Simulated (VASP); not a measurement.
# Al2Au: single point with PBE

Al2Au:

```
Al Au
1.0
     0.00000    3.03039    3.03039
     3.03039    0.00000    3.03039
     3.03039    3.03039    0.00000
Al Au
2 1
Direct
  0.25000 0.25000 0.25000
  0.75000 0.75000 0.75000
  0.00000 0.00000 0.00000
```

```json
{"Program": "VASP 6.6.1", "Task": "single point", "Functional": "PBE", "Potentials or basis": "VASP PAW PBE potentials, release 64 (Al, Au)", "Cutoff": "400 eV", "k mesh": "12 × 12 × 12", "Occupations": "gaussian, width 0.1 eV", "Spin": "no spin polarisation", "Dipole correction": "no", "k mesh for the DOS": "18 × 18 × 18", "Occupations for the DOS": "tetrahedron", "Further INCAR settings": "ALGO = Normal; EDIFF = 1e-06"}
```

The valence electrons inside the program's atomic spheres are Al 0.74; Au 9.95.

Levels at points of the mesh, in eV from the Fermi level:
| k point | band 6 | band 7 | band 8 | band 9 | band 10 | band 11 | band 12 |
| --- | --- | --- | --- | --- | --- | --- | --- |
| (0.00, 0.00, 0.00) | -5.52 | 2.02 | 2.94 | 2.94 | 2.94 | 3.77 | 3.77 |
| (0.50, 0.00, 0.00) | -5.41 | -5.35 | 0.37 | 0.37 | 3.22 | 3.35 | 3.71 |
| (0.50, 0.50, 0.00) | -5.23 | -4.93 | -2.05 | -2.05 | 1.08 | 2.07 | 7.62 |

Wall time 70 s on 1 thread of Intel Xeon 8481C, on a shared host, peak memory 0.22 GiB.

Caveat: spin-orbit coupling is left out, which moves the levels of the heavy elements.
